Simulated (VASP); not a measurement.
Input of a VASP 6.6.1 run:

Contents of INCAR:

```
  PREC = Accurate
  ENCUT = 520
  EDIFF = 1E-7
  ISMEAR = -1
  SIGMA = 0.02
  LREAL = F
  LASPH = T
  NELM = 60
  ALGO = Normal
  ISIF = 2
  LWAVE = F
  LCHARG = F
  LDIPOL = T
  IDIPOL = 3
  DIPOL = 0.5 0.5 0.303
  NBANDS = 20
```

KPOINTS

```
Automatic mesh
0
Gamma
  12 12 1
```

POSCAR

```
MoSeO
1.0
    3.0181759307      0.0000000000      0.0000000000
   -1.5090879654      2.6138170290      0.0000000000
    0.0000000000      0.0000000000     29.7142257640
Mo O Se
1 1 1
Direct
    0.0000000000      0.0000000000      0.3116310877
    0.3333333333      0.6666666667      0.3467294623
    0.6666666667      0.3333333333      0.2502951293
```

Potentials or basis: VASP PAW LDA potentials, release 64 (Mo_sv, O, Se).

Run with:

```console
$ cat potpaw_LDA.64/Mo_sv/POTCAR potpaw_LDA.64/O/POTCAR potpaw_LDA.64/Se/POTCAR > POTCAR
$ mpirun -np 1 vasp_std > vasp.out
```

What does it give for the largest force?

0.086 eV/Å.

Predict the band gap on the k mesh.

0.08 eV.

Forces on the atoms (eV/Å):
```
Mo   0.000  0.000  0.003
O    0.000  0.000  0.083
Se   0.000  0.000 -0.086
```

Cost: the LDA single point behind this (3 atoms in its input) needed 56 s of wall time on one MPI rank of Intel Xeon 6975P-C (Granite Rapids). The host was shared with other jobs, which can slow a run.
